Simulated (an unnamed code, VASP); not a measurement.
ZrOs3 in VASP and in the unnamed code

INCAR

```
  PREC = Accurate
  ENCUT = 600
  EDIFF = 1E-7
  ISMEAR = 0
  SIGMA = 0.1
  LREAL = F
  LASPH = T
  NELM = 100
  ALGO = Fast
  ISIF = 3
  LWAVE = F
  LCHARG = F
  GGA = PE
  IBRION = 2
  NSW = 90
  EDIFFG = -0.04
```

KPOINTS

```
regular mesh
0
Gamma
  6 6 4
```

The input POSCAR:

```
ZrOs3
1.0
    5.4733639251      0.0000000000      0.0000000000
   -2.7366819625      4.7400722033      0.0000000000
    0.0000000000      0.0000000000      4.3932190479
Zr Os
2 6
Direct
    0.3333333333      0.6666666667      0.2500000000
    0.6666666667      0.3333333333      0.7500000000
    0.8330000000      0.6660000000      0.2500000000
    0.1670000000      0.8330000000      0.7500000000
    0.3340000000      0.1670000000      0.2500000000
    0.1670000000      0.3340000000      0.7500000000
    0.8330000000      0.1670000000      0.2500000000
    0.6660000000      0.8330000000      0.7500000000
```

Input for the unnamed code:

```yaml
crystal:
  lattice:
    - [5.4733639251, 0.0, 0.0]
    - [-2.7366819625, 4.7400722033, 0.0]
    - [0.0, 0.0, 4.3932190479]
  atoms:
    - { symbol: Zr, position: [0.3333333333, 0.6666666667, 0.25] }
    - { symbol: Zr, position: [0.6666666667, 0.3333333333, 0.75] }
    - { symbol: Os, position: [0.833, 0.666, 0.25] }
    - { symbol: Os, position: [0.167, 0.833, 0.75] }
    - { symbol: Os, position: [0.334, 0.167, 0.25] }
    - { symbol: Os, position: [0.167, 0.334, 0.75] }
    - { symbol: Os, position: [0.833, 0.167, 0.25] }
    - { symbol: Os, position: [0.666, 0.833, 0.75] }
basis:
  ecutwfc: 420
kpoints:
  mp_grid: { grid: [6, 6, 4] }
hamiltonian:
  xc: pbe
scf:
  occupations: { method: gaussian, width: 0.1 }
  lower_state_search: "off"
output:
  forces: true
  stress: true
  eigenvalues: true
relax:
  adjacent_minimum: "off"
  f_tol: 0.04
  max_steps: 70
  cell: { stress_tol: 0.4 }
```

Alike in both runs: task relaxation of cell and atoms; functional PBE; k mesh 6 × 6 × 4; occupations gaussian, width 0.1 eV; no spin polarisation.

|  | VASP | unnamed code |
| --- | --- | --- |
| version | VASP 6.6.1 | unnamed code |
| potentials or method | VASP PAW PBE potentials, release 64 (Zr_sv, Os) | scalar-relativistic, plane waves, PAW |
| plane-wave cutoff (eV) | 600 | 420 |
| valence electrons in the cell | 72 | 120 |

```csv
,VASP,unnamed code,unnamed code less VASP
"gap on the k mesh at the Fermi level, each at its own relaxed structure (eV)",none,none,-
relaxed volume (Å³/atom),15.87,15.87,0.000
relaxed length of the cell vector where the two differ most in proportion (Å),4.516,4.519,+0.0030
```

A gap of «none» marks a metal or a gap that the smearing closes. VASP's potentials hold 72 valence electrons a cell and the unnamed code's 120, so a difference there can come from the potentials and not from the codes.

Spin-orbit coupling is off throughout.

How long it took:

|  | VASP | unnamed code |
| --- | --- | --- |
| wall time | not given | 59 s |
| run on | 1 core | 1 thread |
| processor | Intel Xeon 6975P-C (Granite Rapids) | Arm Neoverse V1 |
| launch command | `mpirun -np 1 vasp_std > vasp.out` | `dft run input.yaml --threads 1 --pin off --max-ram 2560MiB --backend cpu --events-out ev --progress --plain --runs-dir out` |

Each time is that of a single run on a host shared with other jobs, which can slow it. The unnamed code's time covers its whole relaxation, of 5 steps. The unnamed code was a development build.
